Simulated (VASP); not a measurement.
# GaW (Pm-3m) in VASP: a series of runs

Runs on GaW. Level: PBE. Tasks: single point.

Program: VASP 6.6.1. These are calculated values, not measurements. Logs are shortened: lines on timing, memory, paths and dates and some standing lists are left out, and cuts for length are marked.

### 1 The cell of the first run

The structure is cubic, space group Pm-3m (No. 221). The conventional cell has a = 3.439 Å, b = 3.439 Å, c = 3.439 Å, α = 90.00°, β = 90.00°, γ = 90.00°. Within 3.9 Å of Ga (site symmetry m-3m) lie 8 W at 2.98 Å and 6 Ga at 3.44 Å. Within 3.9 Å of W (site symmetry m-3m) lie 8 Ga at 2.98 Å and 6 W at 3.44 Å.

The cell was generated, and may not be a known phase.

### 2 Single point, PBE

INCAR reads:

```
ALGO = Normal
EDIFF = 1E-6
ENCUT = 500
GGA = PE
GGA_COMPAT = False
ISIF = 2
ISMEAR = 0
LASPH = True
LCHARG = False
LREAL = False
LWAVE = False
NBANDS = 20
NELM = 120
PREC = Accurate
SIGMA = 0.1
```

KPOINTS reads:

```
k-points
0
Gamma
  6 6 6
```

POSCAR reads:

```
GaW
1.0
    3.4389123700      0.0000000000      0.0000000000
    0.0000000000      3.4389123700      0.0000000000
    0.0000000000      0.0000000000      3.4389123700
Ga W
1 1
Direct
    0.5000000000      0.5000000000      0.5000000000
    0.0000000000      0.0000000000      0.0000000000
```

Potentials or basis: VASP PAW PBE potentials, release 64 (Ga_d, W_sv).

Command:

```bash
$ cat potpaw_PBE.64/Ga_d/POTCAR potpaw_PBE.64/W_sv/POTCAR > POTCAR
$ mpirun -np 1 vasp_std > vasp.out
```

OUTCAR:

```text
EDIFF = 1E-6
   ENCUT = 500
   GGA = PE
   ISIF = 2
   ISMEAR = 0
   LASPH = True
   LREAL = False
   NELM = 120
   PREC = Accurate

 ion  position               nearest neighbor table
   1  0.500  0.500  0.500-   2 2.98   2 2.98   2 2.98   2 2.98   2 2.98   2 2.98   2 2.98   2 2.98

   2  0.000  0.000  0.000-   1 2.98   1 2.98   1 2.98   1 2.98   1 2.98   1 2.98   1 2.98   1 2.98

  LATTYP: Found a simple cubic cell.
 ALAT       =     3.4389123700

  Lattice vectors:

 A1 = (   3.4389123700,   0.0000000000,   0.0000000000)
 A2 = (   0.0000000000,   3.4389123700,   0.0000000000)
 A3 = (   0.0000000000,   0.0000000000,   3.4389123700)

Analysis of symmetry for initial positions (statically):
=====================================================================
 Subroutine PRICEL returns:
 Original cell was already a primitive cell.

 Routine SETGRP: Setting up the symmetry group for a
 simple cubic supercell.

 Subroutine GETGRP returns: Found 48 space group operations
 (whereof 48 operations were pure point group operations)
 out of a pool of 48 trial point group operations.

The static configuration has the point symmetry O_h .

Analysis of symmetry for dynamics (positions and initial velocities):
=====================================================================
 Subroutine PRICEL returns:
 Original cell was already a primitive cell.

 Routine SETGRP: Setting up the symmetry group for a
 simple cubic supercell.

 Subroutine GETGRP returns: Found 48 space group operations
 (whereof 48 operations were pure point group operations)
 out of a pool of 48 trial point group operations.

The dynamic configuration has the point symmetry O_h .

 Subroutine INISYM returns: Found 48 space group operations
 (whereof 48 operations are pure point group operations),
 and found     1 'primitive' translations

----------------------------------------------------------------------------------------

                                     Primitive cell

  volume of cell :      40.6690

  direct lattice vectors                    reciprocal lattice vectors
     3.438912370  0.000000000  0.000000000     0.290789614  0.000000000  0.000000000
     0.000000000  3.438912370  0.000000000     0.000000000  0.290789614  0.000000000
     0.000000000  0.000000000  3.438912370     0.000000000  0.000000000  0.290789614

  length of vectors
     3.438912370  3.438912370  3.438912370     0.290789614  0.290789614  0.290789614

  position of ions in fractional coordinates (direct lattice)
     0.500000000  0.500000000  0.500000000
     0.000000000  0.000000000  0.000000000

  ion indices of the primitive-cell ions
   primitive index   ion index
                 1           1
                 2           2

----------------------------------------------------------------------------------------

 KPOINTS: k-points

Automatic generation of k-mesh.
 Grid dimensions read from file:
 generate k-points for:    6    6    6

 Generating k-lattice:

  Cartesian coordinates                     Fractional coordinates (reciprocal lattice)
     0.048464936  0.000000000  0.000000000     0.166666667  0.000000000  0.000000000
     0.000000000  0.048464936  0.000000000     0.000000000  0.166666667  0.000000000
     0.000000000  0.000000000  0.048464936     0.000000000  0.000000000  0.166666667

  Length of vectors
     0.048464936  0.048464936  0.048464936

  Shift w.r.t. Gamma in fractional coordinates (k-lattice)
     0.000000000  0.000000000  0.000000000

 Subroutine IBZKPT returns following result:
 ===========================================

 Found     20 irreducible k-points:

 Following reciprocal coordinates:
            Coordinates               Weight
  0.000000  0.000000  0.000000      1.000000
  0.166667  0.000000  0.000000      6.000000
  0.333333  0.000000  0.000000      6.000000
  0.500000  0.000000  0.000000      3.000000
  0.166667  0.166667  0.000000     12.000000
  0.333333  0.166667  0.000000     24.000000
[... 12 lines left out ...]
  0.500000  0.500000  0.333333      6.000000
  0.500000  0.500000  0.500000      1.000000
   k-points           NKPTS =     20   k-points in BZ     NKDIM =     20   number of bands    NBANDS=     20
   number of dos      NEDOS =    301   number of ions     NIONS =      2
   total plane-waves  NPLWV =  21952
   dimension x,y,z NGX =    28 NGY =   28 NGZ =   28
   dimension x,y,z NGXF=    56 NGYF=   56 NGZF=   56
   ions per type =               1   1
   NGX,Y,Z   is equivalent  to a cutoff of  13.54, 13.54, 13.54 a.u.
   NGXF,Y,Z  is equivalent  to a cutoff of  27.07, 27.07, 27.07 a.u.
 SYSTEM =  unknown system
   PREC   = accura    normal or accurate (medium, high low for compatibility)
   ISTART =      0    job   : 0-new  1-cont  2-samecut
   ICHARG =      2    charge: 1-file 2-atom 10-const
   ISPIN  =      1    spin polarized calculation?
   LNONCOLLINEAR =      F non collinear calculations
   LSORBIT =      F    spin-orbit coupling
   LASPH  =      T    aspherical Exc in radial PAW
   ENCUT  =  500.0 eV  36.75 Ry    6.06 a.u.   6.27  6.27  6.27*2*pi/ulx,y,z
   NELM   =    120;   NELMIN=  2; NELMDL= -5     # of ELM steps
   EDIFF  = 0.1E-05   stopping-criterion for ELM
   LREAL  =      F    real-space projection
   EDIFFG = 0.1E-04   stopping-criterion for IOM
   NSW    =      0    number of steps for IOM
   IBRION =     -1    ionic relax: 0-MD 1-quasi-New 2-CG
   NFREE  =      0    steps in history (QN), initial steepest desc. (CG)
   ISIF   =      2    stress and relaxation
   ISYM   =      2    0-nonsym 1-usesym 2-fastsym
   POTIM  = 0.5000    time-step for ionic-motion
   TEBEG  =    0.0;   TEEND  =   0.0 temperature during run
   PSTRESS=    0.0 pullay stress
   NELECT =      27.0000    total number of electrons
   NUPDOWN=      -1.0000    fix difference up-down
   EMIN   =  10.00;   EMAX   =-10.00  energy-range for DOS
   EFERMI =   0.00;   METHOD = LEGACY
   ISMEAR =     0;   SIGMA  =   0.10  broadening in eV -4-tet -1-fermi 0-gaus
   EFERMI_NEDOS =   21; number of points for ismear=-14 and -15
   IALGO  =     38    algorithm
   IMIX   =      4    mixing-type and parameters
     AMIX     =   0.40;   BMIX     =  1.00
     AMIX_MAG =   1.60;   BMIX_MAG =  1.00
  volume/ion in A,a.u.               =      20.33       137.22
  Fermi-wavevector in a.u.,A,eV,Ry     =   1.428154  2.698819 27.750759  2.039623
  Thomas-Fermi vector in A             =   2.548246
   LORBIT       =      0    0 simple, 1 ext, 2 COOP (PROOUT), +10 PAW based schemes
   GGA     = PE    functional components
   LHFCALC =     F    Hartree Fock is set to
   AEXX    =    0.0000 exact exchange contribution
   IVDW    =     0    specifies the selected vdW correction
   LEPSILON=     F    determine dielectric tensor
   LRPA    =     F    only Hartree local field effects (RPA)
 non-spin polarized calculation
 Gauss-broadening in eV      SIGMA  =   0.10
  energy-cutoff  :      500.00
  volume of cell :       40.67
 maximum number of plane-waves:      1064
 NGX is ok and might be reduce to    28

 number of electron      26.9999987 magnetization

 Free energy of the ion-electron system (eV)
  ---------------------------------------------------
  ext. energy  EPLUGINS =         0.00000000
  ---------------------------------------------------
  free energy    TOTEN  =       -13.75165930 eV

  energy without entropy =      -13.74228230  energy(sigma->0) =      -13.74697080

 E-fermi :   6.3043     XC(G=0): -11.5141

 val. band max:        6.2839749982   @ k =   0.5000   0.1667   0.1667
 cond. band min:       6.3606557371   @ k =   0.5000   0.3333   0.3333
 fundamental gap:      0.0766807389
 Fermi energy:         6.3042890810

 k-point     1 :       0.0000    0.0000    0.0000
  band No.  band energies     occupation
      1     -68.1293      2.00000
      2     -32.1910      2.00000
      3     -32.1910      2.00000
      4     -32.1910      2.00000
      5      -8.1428      2.00000
      6      -8.1428      2.00000
[... 12 lines left out ...]
     19      11.9738      0.00000
     20      17.4328      0.00000

 k-point     2 :       0.1667    0.0000    0.0000
  band No.  band energies     occupation
      1     -68.1287      2.00000
      2     -32.2121      2.00000
      3     -32.1893      2.00000
      4     -32.1893      2.00000
      5      -8.1396      2.00000
      6      -8.1227      2.00000
[... 12 lines left out ...]
     19      13.5797      0.00000
     20      16.3557      0.00000

 k-point     3 :       0.3333    0.0000    0.0000
  band No.  band energies     occupation
      1     -68.1275      2.00000
      2     -32.2539      2.00000
      3     -32.1859      2.00000
      4     -32.1859      2.00000
      5      -8.1333      2.00000
      6      -8.0917      2.00000
[... 12 lines left out ...]
     19      14.4466      0.00000
     20      14.8685      0.00000

 k-point     4 :       0.5000    0.0000    0.0000
  band No.  band energies     occupation
      1     -68.1270      2.00000
      2     -32.2747      2.00000
      3     -32.1842      2.00000
      4     -32.1842      2.00000
      5      -8.1301      2.00000
      6      -8.0966      2.00000
[... 12 lines left out ...]
     19      14.9822      0.00000
     20      14.9822      0.00000

 k-point     5 :       0.1667    0.1667    0.0000
  band No.  band energies     occupation
      1     -68.1281      2.00000
      2     -32.2107      2.00000
      3     -32.2097      2.00000
      4     -32.1876      2.00000
      5      -8.1290      2.00000
      6      -8.1110      2.00000
[... 12 lines left out ...]
     19      14.9760      0.00000
     20      17.1795      0.00000
[... 261 lines left out ...]
      6      -8.1155      2.00000
[... 12 lines left out ...]
     19      12.3911      0.00000
     20      14.9344      0.00000

 k-point    18 :       0.5000    0.3333    0.3333
  band No.  band energies     occupation
      1     -68.1235      2.00000
      2     -32.2615      2.00000
      3     -32.2397      2.00000
      4     -32.2391      2.00000
      5      -8.1332      2.00000
      6      -8.1208      2.00000
[... 12 lines left out ...]
     19      12.3566      0.00000
     20      13.1564      0.00000

 k-point    19 :       0.5000    0.5000    0.3333
  band No.  band energies     occupation
      1     -68.1229      2.00000
      2     -32.2594      2.00000
      3     -32.2594      2.00000
      4     -32.2374      2.00000
      5      -8.1343      2.00000
      6      -8.1226      2.00000
[... 12 lines left out ...]
     19      13.1643      0.00000
     20      14.2879      0.00000

 k-point    20 :       0.5000    0.5000    0.5000
  band No.  band energies     occupation
      1     -68.1224      2.00000
      2     -32.2573      2.00000
      3     -32.2573      2.00000
      4     -32.2573      2.00000
      5      -8.1276      2.00000
      6      -8.1276      2.00000
[... 12 lines left out ...]
     19      11.4716      0.00000
     20      13.2023      0.00000

------------------------ aborting loop because EDIFF is reached ----------------------------------------

  FORCE on cell =-STRESS in cart. coord.  units (eV):
  Direction    XX          YY          ZZ          XY          YZ          ZX
  --------------------------------------------------------------------------------------
  -------------------------------------------------------------------------------------
  Total       -7.3040281     -7.3040281     -7.3040281      0.0000000     -0.0000000     -0.0000000
  in kB     -287.7462607   -287.7462607   -287.7462607      0.0000000     -0.0000000     -0.0000000
  external PRESSURE =    -287.7462607 kB  Pullay stress =       0.0000000 kB

 VOLUME and BASIS-vectors are now :
 -----------------------------------------------------------------------------
  energy-cutoff  :      500.00
  volume of cell :       40.67
      direct lattice vectors                 reciprocal lattice vectors
     3.438912370  0.000000000  0.000000000     0.290789614  0.000000000  0.000000000
     0.000000000  3.438912370  0.000000000     0.000000000  0.290789614  0.000000000
     0.000000000  0.000000000  3.438912370     0.000000000  0.000000000  0.290789614

 POSITION                                       TOTAL-FORCE (eV/Angst)
 -----------------------------------------------------------------------------------
      1.71946      1.71946      1.71946         0.000000      0.000000      0.000000
      0.00000      0.00000      0.00000         0.000000      0.000000      0.000000
 -----------------------------------------------------------------------------------
    total drift:                                0.000000      0.000000      0.000000

  FREE ENERGIE OF THE ION-ELECTRON SYSTEM (eV)
  ---------------------------------------------------
  free  energy   TOTEN  =       -13.7516592991 eV

  energy  without entropy=      -13.7422823012  energy(sigma->0) =      -13.74697080
```

It took 26 s on 1 thread of Intel Xeon 8481C, shared host; peak memory 0.16 GiB.

Results:

```
Free energy            : -13.7517 eV
Pressure               : -28.8 GPa
Band gap on the k mesh : zero (an odd number of electrons rules out a gap without spin polarisation)
```

Levels at points of the mesh, in eV from the Fermi level:
```tsv
k point	band 11	band 12	band 13	band 14	band 15	band 16
(0.00, 0.00, 0.00)	-1.98	-1.98	1.14	1.14	1.14	3.44
(0.50, 0.00, 0.00)	-5.52	-1.56	-0.78	-0.78	1.25	2.29
(0.50, 0.50, 0.00)	-2.26	-1.78	-1.78	0.10	0.10	2.23
(0.50, 0.50, 0.50)	-3.42	-3.42	-2.39	2.32	2.32	3.43
```

Caveat: the cell stands under tension; spin-orbit coupling is left out, which moves the levels of the heavy elements.

### 3 Single point, PBE

This run uses another cell than the first one, of 15.32 Å³/atom.

INCAR reads:

```
SYSTEM = GaW
PREC     = Accurate       ! precision mode
ENCUT    = 500            ! plane-wave cutoff, eV
EDIFF    = 1E-6           ! SCF threshold, eV
ISMEAR   = 0              ! smearing method
SIGMA    = 0.1            ! smearing width, eV
LREAL    = .FALSE.        ! projectors in reciprocal space
LASPH    = .TRUE.         ! aspherical terms in the spheres
NELM     = 120            ! most SCF steps
ALGO     = Normal         ! electronic algorithm
ISIF     = 2              ! what is computed and relaxed
LWAVE    = .FALSE.        ! write WAVECAR
LCHARG   = .FALSE.        ! write CHGCAR
GGA      = PE             ! functional
NBANDS   = 20             ! bands
GGA_COMPAT= .FALSE.
```

KPOINTS reads:

```
regular mesh
0
G
  6 6 6
  0 0 0
```

POSCAR reads:

```
GaW
1.0
    3.1290862048      0.0000000000      0.0000000000
    0.0000000000      3.1290862048      0.0000000000
    0.0000000000      0.0000000000      3.1290862048
Ga W
1 1
Direct
    0.5000000000      0.5000000000      0.5000000000
    0.0000000000      0.0000000000      0.0000000000
```

Potentials or basis: VASP PAW PBE potentials, release 64 (Ga_d, W_sv).

Command:

```bash
$ cat potpaw_PBE.64/Ga_d/POTCAR potpaw_PBE.64/W_sv/POTCAR > POTCAR
$ mpirun -np 1 vasp_std > vasp.out
```

It took 8.2 s on 1 thread of Intel Xeon (Emerald Rapids), shared host; peak memory 0.14 GiB.

It converged, with:

```
Free energy            : -14.9173 eV
Pressure               : 0.4 GPa
Band gap on the k mesh : zero (an odd number of electrons rules out a gap without spin polarisation)
```

Levels at points of the mesh, in eV from the Fermi level:
```
           k point  band 10  band 11  band 12  band 13  band 14  band 15  band 16  band 17
(0.00, 0.00, 0.00)   -11.40    -2.97    -2.97     1.77     1.77     1.77     4.14     4.14
(0.50, 0.00, 0.00)    -7.23    -7.03    -2.43    -1.22    -1.22     1.90     3.56     8.31
(0.50, 0.50, 0.00)    -7.22    -2.89    -2.38    -2.38     0.15     0.15     3.44     5.45
(0.50, 0.50, 0.50)    -4.94    -4.94    -4.94    -1.78     3.59     3.59     4.37     4.37
```

Caveat: spin-orbit coupling is left out, which moves the levels of the heavy elements.

The gap in the log of VASP goes by the Fermi energy; the results here count the filled bands.